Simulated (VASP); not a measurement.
VW, 2 atoms in the cell. It takes space group Cmmm (No. 65, orthorhombic). Conventional cell: a = 3.090 Å, b = 4.439 Å, c = 4.271 Å, α = 90.00°, β = 90.00°, γ = 90.00°. Within 3.5 Å of V (site symmetry mmm) lie 8 W at 2.64 to 3.08 Å and 6 V at 2.70 to 3.09 Å. W (site symmetry mmm) has 8 V at 2.64 to 3.08 Å and 6 W at 2.70 to 3.09 Å within 3.5 Å. 

* Program: VASP 6.6.1
* Task: single point
* Functional: PBEsol
* Potentials or basis: VASP PAW PBE potentials, release 64 (V_sv, W_sv)
* Cutoff: 520 eV
* k mesh: 11 × 11 × 7
* Occupations: fermi-dirac, width 0.03 eV
* Spin: collinear spin, ferromagnetic start
* Starting moments: [1.2, 1.2] μB
* Fixed moment: 2.4 μB
* Dipole correction: no
* Further INCAR settings: ALGO = Normal; EDIFF = 1e-06; NBANDS = 24

Potentials or basis: VASP PAW PBE potentials, release 64 (V_sv, W_sv).

The run is started by

```sh
$ cat potpaw_PBE.64/V_sv/POTCAR potpaw_PBE.64/W_sv/POTCAR > POTCAR
$ mpirun -np 1 vasp_std > vasp.out
```

Hardware: 1 thread of Intel Xeon 8481C, on a shared host.

Task: How long does it take, and how much memory?

Result: It took 3.2 min on 1 thread of Intel Xeon 8481C (shared host), peak memory 0.26 GiB. Counts: scf iterations 15, k points 144.
